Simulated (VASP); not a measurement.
A run of VASP 6.6.1:

Contents of POSCAR:

```
Y
1.0
    5.6851641738      0.0000000000      0.0000000000
   -2.8425820869      4.9234965992      0.0000000000
    0.0000000000      0.0000000000      3.5462886851
Y
3
Direct
    0.0000000000      0.0000000000      0.0000000000
    0.3333333333      0.6666666667      0.5000000000
    0.6666666667      0.3333333333      0.5000000000
```

INCAR.step1

```
SYSTEM = Y
PREC     = Accurate       ! precision mode
ENCUT    = 550            ! plane-wave cutoff, eV
ISMEAR   = -1             ! smearing method
SIGMA    = 0.1            ! smearing width, eV
LREAL    = .FALSE.        ! projectors in reciprocal space
LASPH    = .TRUE.         ! aspherical terms in the spheres
NELM     = 120            ! most SCF steps
NBANDS   = 24             ! bands
GGA      = PE             ! functional
ALGO     = Normal         ! electronic algorithm
EDIFF    = 1E-5           ! SCF threshold, eV
LWAVE    = .TRUE.         ! write WAVECAR
LCHARG   = .FALSE.        ! write CHGCAR
GGA_COMPAT= .FALSE.
```

Contents of INCAR.step2:

```
SYSTEM = Y
PREC     = Accurate       ! precision mode
ENCUT    = 550            ! plane-wave cutoff, eV
EDIFF    = 1E-6           ! SCF threshold, eV
ISMEAR   = -1             ! smearing method
SIGMA    = 0.1            ! smearing width, eV
LREAL    = .FALSE.        ! projectors in reciprocal space
LASPH    = .TRUE.         ! aspherical terms in the spheres
NELM     = 120            ! most SCF steps
ALGO     = Normal         ! electronic algorithm
ISIF     = 2              ! what is computed and relaxed
LWAVE    = .FALSE.        ! write WAVECAR
LCHARG   = .TRUE.         ! write CHGCAR
METAGGA  = R2SCAN         ! meta-GGA
LMIXTAU  = .TRUE.       
LELF     = .TRUE.         ! ELF
LVHAR    = .TRUE.       
NBANDS   = 24             ! bands
ISTART   = 1            
GGA_COMPAT= .FALSE.
```

File KPOINTS:

```
Automatic mesh
0
G
  7 7 9
  0 0 0
```

Potentials or basis: VASP PAW PBE potentials, release 64 (Y_sv).

Command:

```console
$ cat potpaw_PBE.64/Y_sv/POTCAR > POTCAR
$ cp INCAR.step1 INCAR
$ mpirun -np 1 vasp_std > vasp.out
$ cp INCAR.step2 INCAR
$ mpirun -np 1 vasp_std > vasp.out
```

Hardware: 1 thread of Oxide Virtual Turin-like Processor (shared host).

Q: Estimate the wall time of this run.

A: Run time: 13 min on 1 thread of Oxide Virtual Turin-like Processor, on a shared host, peak memory 0.28 GiB. Counts: k points 40.
